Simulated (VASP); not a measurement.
# TaTe (Pm-3m) in VASP: further runs, part 2 of 2

VASP 6.6.1. Earlier steps stand in the parts before.

**3. Single point, PBE**

Input file INCAR:

```
  PREC = Accurate
  ENCUT = 500
  EDIFF = 1E-6
  ISMEAR = -1
  SIGMA = 0.05
  LREAL = F
  LASPH = T
  NELM = 120
  ALGO = Normal
  ISIF = 2
  LWAVE = F
  LCHARG = F
  GGA = PE
  NBANDS = 16
  GGA_COMPAT = F
```

Input file KPOINTS:

```
regular mesh
0
Gamma
  7 7 7
```

Input file POSCAR:

```
TaTe
1.0
    3.6169455900      0.0000000000      0.0000000000
    0.0000000000      3.6169455900      0.0000000000
    0.0000000000      0.0000000000      3.6169455900
Ta Te
1 1
Direct
    0.0000000000      0.0000000000      0.0000000000
    0.5000000000      0.5000000000      0.5000000000
```

Potentials or basis: VASP PAW PBE potentials, release 64 (Ta_pv, Te).

On the command line:

```
> cat potpaw_PBE.64/Ta_pv/POTCAR potpaw_PBE.64/Te/POTCAR > POTCAR
> mpirun -np 1 vasp_std > vasp.out
```

OUTCAR:

```text
PREC = Accurate
   ENCUT = 500
   EDIFF = 1E-6
   ISMEAR = -1
   LREAL = F
   LASPH = T
   NELM = 120
   ISIF = 2
   GGA = PE

 ion  position               nearest neighbor table
   1  0.000  0.000  0.000-   2 3.13   2 3.13   2 3.13   2 3.13   2 3.13   2 3.13   2 3.13   2 3.13

   2  0.500  0.500  0.500-   1 3.13   1 3.13   1 3.13   1 3.13   1 3.13   1 3.13   1 3.13   1 3.13

  LATTYP: Found a simple cubic cell.
 ALAT       =     3.6169455900

  Lattice vectors:

 A1 = (   3.6169455900,   0.0000000000,   0.0000000000)
 A2 = (   0.0000000000,   3.6169455900,   0.0000000000)
 A3 = (   0.0000000000,   0.0000000000,   3.6169455900)

Analysis of symmetry for initial positions (statically):
=====================================================================
 Subroutine PRICEL returns:
 Original cell was already a primitive cell.

 Routine SETGRP: Setting up the symmetry group for a
 simple cubic supercell.

 Subroutine GETGRP returns: Found 48 space group operations
 (whereof 48 operations were pure point group operations)
 out of a pool of 48 trial point group operations.

The static configuration has the point symmetry O_h .

Analysis of symmetry for dynamics (positions and initial velocities):
=====================================================================
 Subroutine PRICEL returns:
 Original cell was already a primitive cell.

 Routine SETGRP: Setting up the symmetry group for a
 simple cubic supercell.

 Subroutine GETGRP returns: Found 48 space group operations
 (whereof 48 operations were pure point group operations)
 out of a pool of 48 trial point group operations.

The dynamic configuration has the point symmetry O_h .

 Subroutine INISYM returns: Found 48 space group operations
 (whereof 48 operations are pure point group operations),
[... 105 lines left out ...]
   EFERMI =   0.00;   METHOD = LEGACY
   ISMEAR =    -1;   SIGMA  =   0.05  broadening in eV -4-tet -1-fermi 0-gaus
   EFERMI_NEDOS =   21; number of points for ismear=-14 and -15
   IALGO  =     38    algorithm
   IMIX   =      4    mixing-type and parameters
     AMIX     =   0.40;   BMIX     =  1.00
     AMIX_MAG =   1.60;   BMIX_MAG =  1.00
  volume/ion in A,a.u.               =      23.66       159.66
  Fermi-wavevector in a.u.,A,eV,Ry     =   1.163811  2.199284 18.428496  1.354456
  Thomas-Fermi vector in A             =   2.300356
   LORBIT       =      0    0 simple, 1 ext, 2 COOP (PROOUT), +10 PAW based schemes
   GGA     = PE    functional components
   LHFCALC =     F    Hartree Fock is set to
   AEXX    =    0.0000 exact exchange contribution
   IVDW    =     0    specifies the selected vdW correction
   LEPSILON=     F    determine dielectric tensor
   LRPA    =     F    only Hartree local field effects (RPA)
 non-spin polarized calculation
  energy-cutoff  :      500.00
  volume of cell :       47.32
 maximum number of plane-waves:      1225
 NGX is ok and might be reduce to    28
   NGX = 13   NGY = 13   NGZ = 13

 number of electron      17.0000002 magnetization

 Free energy of the ion-electron system (eV)
  ---------------------------------------------------
  ext. energy  EPLUGINS =         0.00000000
  ---------------------------------------------------
  free energy    TOTEN  =       -14.12107898 eV

  energy without entropy =      -14.09752240  energy(sigma->0) =      -14.10930069

 E-fermi :   7.7991     XC(G=0): -11.0939

 val. band max:        7.7634494600   @ k =   0.4286   0.4286   0.1429
 cond. band min:       7.8132588491   @ k =   0.4286   0.4286   0.1429
 fundamental gap:      0.0498093891
 Fermi energy:         7.7991212583

 k-point     1 :       0.0000    0.0000    0.0000
  band No.  band energies     occupation
      1     -27.6088      2.00000
      2     -27.6088      2.00000
      3     -27.6088      2.00000
      4      -5.9792      2.00000
      5       5.5486      2.00000
      6       5.5486      2.00000
[... 357 lines left out ...]
      3     -27.6617      2.00000
      4      -3.0185      2.00000
      5       2.1814      2.00000
      6       2.1814      2.00000
[... 8 lines left out ...]
     15      12.2117      0.00000
     16      13.1771      0.00000

------------------------ aborting loop because EDIFF is reached ----------------------------------------

  FORCE on cell =-STRESS in cart. coord.  units (eV):
  Direction    XX          YY          ZZ          XY          YZ          ZX
  --------------------------------------------------------------------------------------
  -------------------------------------------------------------------------------------
  Total       -4.8673823     -4.8673823     -4.8673823      0.0000000      0.0000000      0.0000000
  in kB     -164.8086930   -164.8086930   -164.8086930      0.0000000      0.0000000      0.0000000
  external PRESSURE =    -164.8086930 kB  Pullay stress =       0.0000000 kB

 VOLUME and BASIS-vectors are now :
 -----------------------------------------------------------------------------
  energy-cutoff  :      500.00
  volume of cell :       47.32
      direct lattice vectors                 reciprocal lattice vectors
     3.616945590  0.000000000  0.000000000     0.276476374  0.000000000  0.000000000
     0.000000000  3.616945590  0.000000000     0.000000000  0.276476374  0.000000000
     0.000000000  0.000000000  3.616945590     0.000000000  0.000000000  0.276476374

 POSITION                                       TOTAL-FORCE (eV/Angst)
 -----------------------------------------------------------------------------------
      0.00000      0.00000      0.00000         0.000000      0.000000      0.000000
      1.80847      1.80847      1.80847         0.000000      0.000000      0.000000
 -----------------------------------------------------------------------------------
    total drift:                               -0.000000      0.000000     -0.000000

  FREE ENERGIE OF THE ION-ELECTRON SYSTEM (eV)
  ---------------------------------------------------
  free  energy   TOTEN  =       -14.1210789771 eV

  energy  without entropy=      -14.0975223991  energy(sigma->0) =      -14.10930069
```

OSZICAR:

```text
N       E                     dE             d eps       ncg     rms          rms(c)
DAV:   1     0.986838850874E+02    0.98684E+02   -0.78925E+03   640   0.908E+02
DAV:   2    -0.118872305517E+02   -0.11057E+03   -0.10582E+03   872   0.244E+02
DAV:   3    -0.147997601148E+02   -0.29125E+01   -0.28952E+01   736   0.369E+01
DAV:   4    -0.148254808676E+02   -0.25721E-01   -0.25718E-01   848   0.392E+00
DAV:   5    -0.148259883329E+02   -0.50747E-03   -0.50746E-03   768   0.525E-01    0.948E+00
DAV:   6    -0.141699793356E+02    0.65601E+00   -0.11591E+00   680   0.828E+00    0.430E+00
DAV:   7    -0.141302617899E+02    0.39718E-01   -0.98188E-02   736   0.192E+00    0.186E+00
DAV:   8    -0.141210546067E+02    0.92072E-02   -0.27640E-02   704   0.916E-01    0.426E-01
DAV:   9    -0.141210673713E+02   -0.12765E-04   -0.72585E-04   816   0.181E-01    0.321E-01
DAV:  10    -0.141210756777E+02   -0.83064E-05   -0.22672E-04   696   0.124E-01    0.444E-02
DAV:  11    -0.141210797842E+02   -0.41065E-05   -0.13072E-05   856   0.301E-02    0.213E-02
DAV:  12    -0.141210789771E+02    0.80710E-06   -0.10722E-06   448   0.687E-03
   1 F= -.14121079E+02 E0= -.14109301E+02  d E =-.235566E-01
```

Run time: 26 s. Hardware: 1 thread of Intel Xeon (Emerald Rapids), shared host; peak memory 0.16 GiB.

What came out:

```yaml
Free_energy: -14.1211 eV
Pressure: -16.5 GPa
Band_gap_on_the_k_mesh: zero (an odd number of electrons rules out a gap without spin polarisation)
```

Caveat: the cell stands under tension; spin-orbit coupling is left out, which moves the levels of the heavy elements; an odd number of electrons without spin polarisation forces a metal; a magnetic or distorted state may lie lower.

The gap in the log of VASP goes by the Fermi energy; the results here count the filled bands.